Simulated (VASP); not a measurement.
# MnSe (Pm-3m) in VASP: further runs

The runs below take MnSe through single point, with LDA+U.

Program: VASP 6.6.1. These are calculated values, not measurements. Logs are shortened: lines on timing, memory, paths and dates and some standing lists are left out, and cuts for length are marked.

## (1) The cell of the first run

It takes space group Pm-3m (No. 221, cubic). The conventional cell has a = 3.367 Å, b = 3.367 Å, c = 3.367 Å, α = 90.00°, β = 90.00°, γ = 90.00°. Mn (site symmetry m-3m) has 8 Se at 2.92 Å and 6 Mn at 3.37 Å within 3.8 Å. Se (site symmetry m-3m) has 8 Mn at 2.92 Å and 6 Se at 3.37 Å within 3.8 Å.

## (2) Single point, LDA+U, collinear spin, ferromagnetic start

File INCAR:

```
ALGO = Normal
EDIFF = 1E-6
ENCUT = 500
GGA = CA
GGA_COMPAT = False
ISIF = 2
ISMEAR = 0
ISPIN = 2
LASPH = True
LCHARG = False
LDAU = True
LDAUJ = 0 0
LDAUL = 2 -1
LDAUPRINT = 1
LDAUTYPE = 2
LDAUU = 1 0
LMAXMIX = 4
LORBIT = 11
LREAL = False
LWAVE = False
MAGMOM = 1.25 0
NBANDS = 20
NELM = 200
NUPDOWN = 1.25
PREC = Accurate
SIGMA = 0.05
```

File KPOINTS:

```
k-points
0
Gamma
  6 6 6
```

File POSCAR:

```
MnSe
1.0
    3.3674493900      0.0000000000      0.0000000000
    0.0000000000      3.3674493900      0.0000000000
    0.0000000000      0.0000000000      3.3674493900
Mn Se
1 1
Direct
    0.0000000000      0.0000000000      0.0000000000
    0.5000000000      0.5000000000      0.5000000000
```

Potentials or basis: VASP PAW LDA potentials, release 64 (Mn_pv, Se).

The run is started by

```bash
cat potpaw_LDA.64/Mn_pv/POTCAR potpaw_LDA.64/Se/POTCAR > POTCAR
mpirun -np 1 vasp_std > vasp.out
```

OUTCAR:

```text
EDIFF = 1E-6
   ENCUT = 500
   GGA = CA
   ISIF = 2
   ISMEAR = 0
   ISPIN = 2
   LASPH = True
   LORBIT = 11
   LREAL = False
   NELM = 200
   NUPDOWN = 1.25
   PREC = Accurate

 ion  position               nearest neighbor table
   1  0.000  0.000  0.000-   2 2.92   2 2.92   2 2.92   2 2.92   2 2.92   2 2.92   2 2.92   2 2.92

   2  0.500  0.500  0.500-   1 2.92   1 2.92   1 2.92   1 2.92   1 2.92   1 2.92   1 2.92   1 2.92

  LATTYP: Found a simple cubic cell.
 ALAT       =     3.3674493900

  Lattice vectors:

 A1 = (   3.3674493900,   0.0000000000,   0.0000000000)
 A2 = (   0.0000000000,   3.3674493900,   0.0000000000)
 A3 = (   0.0000000000,   0.0000000000,   3.3674493900)

Analysis of symmetry for initial positions (statically):
=====================================================================
 Subroutine PRICEL returns:
 Original cell was already a primitive cell.

 Routine SETGRP: Setting up the symmetry group for a
 simple cubic supercell.

 Subroutine GETGRP returns: Found 48 space group operations
 (whereof 48 operations were pure point group operations)
 out of a pool of 48 trial point group operations.

The static configuration has the point symmetry O_h .

Analysis of symmetry for dynamics (positions and initial velocities):
=====================================================================
 Subroutine PRICEL returns:
 Original cell was already a primitive cell.

 Routine SETGRP: Setting up the symmetry group for a
 simple cubic supercell.

 Subroutine GETGRP returns: Found 48 space group operations
 (whereof 48 operations were pure point group operations)
 out of a pool of 48 trial point group operations.

The dynamic configuration has the point symmetry O_h .

Analysis of structural, dynamic, and magnetic symmetry:
=====================================================================
 Subroutine PRICEL returns:
 Original cell was already a primitive cell.

 Routine SETGRP: Setting up the symmetry group for a
 simple cubic supercell.

 Subroutine GETGRP returns: Found 48 space group operations
 (whereof 48 operations were pure point group operations)
 out of a pool of 48 trial point group operations.

The overall configuration has the point symmetry O_h .

 Subroutine INISYM returns: Found 48 space group operations
 (whereof 48 operations are pure point group operations),
 and found     1 'primitive' translations

----------------------------------------------------------------------------------------

                                     Primitive cell

  volume of cell :      38.1859

  direct lattice vectors                    reciprocal lattice vectors
     3.367449390  0.000000000  0.000000000     0.296960662  0.000000000  0.000000000
     0.000000000  3.367449390  0.000000000     0.000000000  0.296960662  0.000000000
     0.000000000  0.000000000  3.367449390     0.000000000  0.000000000  0.296960662

  length of vectors
     3.367449390  3.367449390  3.367449390     0.296960662  0.296960662  0.296960662

  position of ions in fractional coordinates (direct lattice)
     0.000000000  0.000000000  0.000000000
     0.500000000  0.500000000  0.500000000

  ion indices of the primitive-cell ions
   primitive index   ion index
                 1           1
                 2           2

----------------------------------------------------------------------------------------

 KPOINTS: k-points

Automatic generation of k-mesh.
 Grid dimensions read from file:
 generate k-points for:    6    6    6
[... 67 lines left out ...]
   POTIM  = 0.5000    time-step for ionic-motion
   TEBEG  =    0.0;   TEEND  =   0.0 temperature during run
   PSTRESS=    0.0 pullay stress
   NELECT =      19.0000    total number of electrons
   NUPDOWN=       1.2500    fix difference up-down
   EMIN   =  10.00;   EMAX   =-10.00  energy-range for DOS
   EFERMI =   0.00;   METHOD = LEGACY
   ISMEAR =     0;   SIGMA  =   0.05  broadening in eV -4-tet -1-fermi 0-gaus
   EFERMI_NEDOS =   21; number of points for ismear=-14 and -15
   IALGO  =     38    algorithm
   IMIX   =      4    mixing-type and parameters
     AMIX     =   0.40;   BMIX     =  1.00
     AMIX_MAG =   1.60;   BMIX_MAG =  1.00
  volume/ion in A,a.u.               =      19.09       128.85
  Fermi-wavevector in a.u.,A,eV,Ry     =   1.297254  2.451454 22.896802  1.682867
  Thomas-Fermi vector in A             =   2.428658
   LORBIT       =     11    0 simple, 1 ext, 2 COOP (PROOUT), +10 PAW based schemes
 LDA+U is selected, type is set to LDAUTYPE =  2
   angular momentum for each species LDAUL =     2   -1
   U (eV)           for each species LDAUU =   1.0  0.0
   J (eV)           for each species LDAUJ =   0.0  0.0
   GGA     = CA    functional components
   LHFCALC =     F    Hartree Fock is set to
   AEXX    =    0.0000 exact exchange contribution
   IVDW    =     0    specifies the selected vdW correction
   LEPSILON=     F    determine dielectric tensor
   LRPA    =     F    only Hartree local field effects (RPA)
 spin polarized calculation
 Gauss-broadening in eV      SIGMA  =   0.05
  energy-cutoff  :      500.00
  volume of cell :       38.19
 maximum number of plane-waves:       992
 NGX is ok and might be reduce to    28

atom =   1  type =  1  l = 2

 onsite density matrix

spin component  1

  0.7626 -0.0000 -0.0000 -0.0000  0.0000
 -0.0000  0.7626 -0.0000 -0.0000 -0.0000
 -0.0000 -0.0000  0.4874 -0.0000  0.0000
 -0.0000 -0.0000 -0.0000  0.7626  0.0000
  0.0000 -0.0000  0.0000  0.0000  0.4874

spin component  2

  0.1181  0.0000 -0.0000 -0.0000  0.0000
  0.0000  0.1181  0.0000  0.0000  0.0000
 -0.0000  0.0000  0.7419 -0.0000  0.0000
 -0.0000  0.0000 -0.0000  0.1181 -0.0000
  0.0000  0.0000  0.0000 -0.0000  0.7419

 occupancies and eigenvectors

  o =  0.1181  v =  0.0000  0.0000  0.0000  0.0000  0.0000  1.0000  0.0000  0.0000  0.0000  0.0000      0.0000  0.0000  0.0000  0.0000  0.0000  0.0000  0.0000  0.0000  0.0000  0.0000
  o =  0.1181  v =  0.0000  0.0000  0.0000  0.0000  0.0000  0.0000  0.0061 -0.0000 -1.0000 -0.0000      0.0000  0.0000  0.0000  0.0000  0.0000  0.0000  0.0000  0.0000  0.0000  0.0000
  o =  0.1181  v =  0.0000  0.0000  0.0000  0.0000  0.0000  0.0000 -1.0000  0.0000 -0.0061  0.0000      0.0000  0.0000  0.0000  0.0000  0.0000  0.0000  0.0000  0.0000  0.0000  0.0000
  o =  0.4874  v =  0.0000  0.0000  0.9996 -0.0000 -0.0298  0.0000  0.0000  0.0000  0.0000  0.0000      0.0000  0.0000  0.0000  0.0000  0.0000  0.0000  0.0000  0.0000  0.0000  0.0000
  o =  0.4874  v =  0.0000  0.0000  0.0298 -0.0000  0.9996  0.0000  0.0000  0.0000  0.0000  0.0000      0.0000  0.0000  0.0000  0.0000  0.0000  0.0000  0.0000  0.0000  0.0000  0.0000
  o =  0.7419  v =  0.0000  0.0000  0.0000  0.0000  0.0000  0.0000  0.0000  0.9365 -0.0000 -0.3508      0.0000  0.0000  0.0000  0.0000  0.0000  0.0000  0.0000  0.0000  0.0000  0.0000
  o =  0.7419  v =  0.0000  0.0000  0.0000  0.0000  0.0000  0.0000  0.0000  0.3508 -0.0000  0.9365      0.0000  0.0000  0.0000  0.0000  0.0000  0.0000  0.0000  0.0000  0.0000  0.0000
  o =  0.7626  v =  0.0000  1.0000 -0.0000  0.0079 -0.0000  0.0000  0.0000  0.0000  0.0000  0.0000      0.0000  0.0000  0.0000  0.0000  0.0000  0.0000  0.0000  0.0000  0.0000  0.0000
  o =  0.7626  v =  1.0000  0.0000  0.0000  0.0000  0.0000  0.0000  0.0000  0.0000  0.0000  0.0000      0.0000  0.0000  0.0000  0.0000  0.0000  0.0000  0.0000  0.0000  0.0000  0.0000
  o =  0.7626  v =  0.0000  0.0079  0.0000 -1.0000 -0.0000  0.0000  0.0000  0.0000  0.0000  0.0000      0.0000  0.0000  0.0000  0.0000  0.0000  0.0000  0.0000  0.0000  0.0000  0.0000

 number of electron      18.9999990 magnetization       1.2500002

 Free energy of the ion-electron system (eV)
  ---------------------------------------------------
  ext. energy  EPLUGINS =         0.00000000
  ---------------------------------------------------
  free energy    TOTEN  =       -11.29822677 eV

  energy without entropy =      -11.29307409  energy(sigma->0) =      -11.29565043

 E-fermi :   5.9163     XC(G=0): -11.0663

 val. band max:        5.9108583819   @ k =   0.5000   0.1667   0.0000
 cond. band min:       5.4561557034   @ k =   0.5000   0.1667   0.0000
 fundamental gap:     -0.4547026785
 Fermi energy:         5.4414834632

 spin component 1

 k-point     1 :       0.0000    0.0000    0.0000
  band No.  band energies     occupation
      1     -42.4758      1.00000
      2     -42.4758      1.00000
      3     -42.4758      1.00000
      4      -8.8326      1.00000
      5       3.9602      1.00000
      6       3.9602      1.00000
[... 436 lines left out ...]
      6       0.7568      1.00000
[... 12 lines left out ...]
     19      24.6568      0.00000
     20      26.0994      0.00000
 Fermi energy:         5.9162520632

 spin component 2

 k-point     1 :       0.0000    0.0000    0.0000
  band No.  band energies     occupation
      1     -41.0719      1.00000
      2     -41.0719      1.00000
      3     -41.0719      1.00000
      4      -8.9831      1.00000
      5       4.2234      1.00000
      6       4.2234      1.00000
[... 449 lines left out ...]
     19      24.7998      0.00000
     20      25.8969      0.00000

------------------------ aborting loop because EDIFF is reached ----------------------------------------

  FORCE on cell =-STRESS in cart. coord.  units (eV):
  Direction    XX          YY          ZZ          XY          YZ          ZX
  --------------------------------------------------------------------------------------
  -------------------------------------------------------------------------------------
  Total       -5.6411652     -5.6411652     -5.6411652     -0.0000000     -0.0000000      0.0000000
  in kB     -236.6879603   -236.6879603   -236.6879603     -0.0000000     -0.0000000      0.0000000
  external PRESSURE =    -236.6879603 kB  Pullay stress =       0.0000000 kB

 VOLUME and BASIS-vectors are now :
 -----------------------------------------------------------------------------
  energy-cutoff  :      500.00
  volume of cell :       38.19
      direct lattice vectors                 reciprocal lattice vectors
     3.367449390  0.000000000  0.000000000     0.296960662  0.000000000  0.000000000
     0.000000000  3.367449390  0.000000000     0.000000000  0.296960662  0.000000000
     0.000000000  0.000000000  3.367449390     0.000000000  0.000000000  0.296960662

 POSITION                                       TOTAL-FORCE (eV/Angst)
 -----------------------------------------------------------------------------------
      0.00000      0.00000      0.00000         0.000000      0.000000      0.000000
      1.68372      1.68372      1.68372         0.000000      0.000000      0.000000
 -----------------------------------------------------------------------------------
    total drift:                               -0.000000      0.000000     -0.000000

  FREE ENERGIE OF THE ION-ELECTRON SYSTEM (eV)
  ---------------------------------------------------
  free  energy   TOTEN  =       -11.2982267710 eV

  energy  without entropy=      -11.2930740923  energy(sigma->0) =      -11.29565043

 total charge

# of ion       s       p       d       tot
------------------------------------------
    1        0.188   6.112   5.078  11.378
    2        1.498   2.161   0.043   3.702
--------------------------------------------------
tot          1.686   8.272   5.122  15.080

 magnetization (x)

# of ion       s       p       d       tot
------------------------------------------
    1        0.014   0.011   1.421   1.446
    2        0.013  -0.239   0.007  -0.219
--------------------------------------------------
tot          0.027  -0.228   1.427   1.227
```

It took 34 s on 1 thread of Intel Xeon (Emerald Rapids), shared host; peak memory 0.16 GiB.

What came out:

```yaml
Free_energy: -11.2982 eV
Pressure: -23.7 GPa
Net_moment: 1.25 μB per cell
Site_moments: Mn +1.45; Se -0.22 μB
Valence_electrons_inside_the_program's_atomic_spheres: Mn 11.38; Se 3.70
```

Eigenvalues of the final occupation matrices:
| site | spin | trace | eigenvalues |
| --- | --- | --- | --- |
| site 1 d | 1 | 3.26 | 0.49 0.49 0.76 0.76 0.76 |
| site 1 d | 2 | 1.84 | 0.12 0.12 0.12 0.74 0.74 |

Caveat: the cell stands under tension; the total moment is fixed, so each spin has its own Fermi level and the state may be an excited one; a cell with one magnetic atom can't hold antiferromagnetic order, which such compounds often take.

(Part 1 of 2 ends here.)
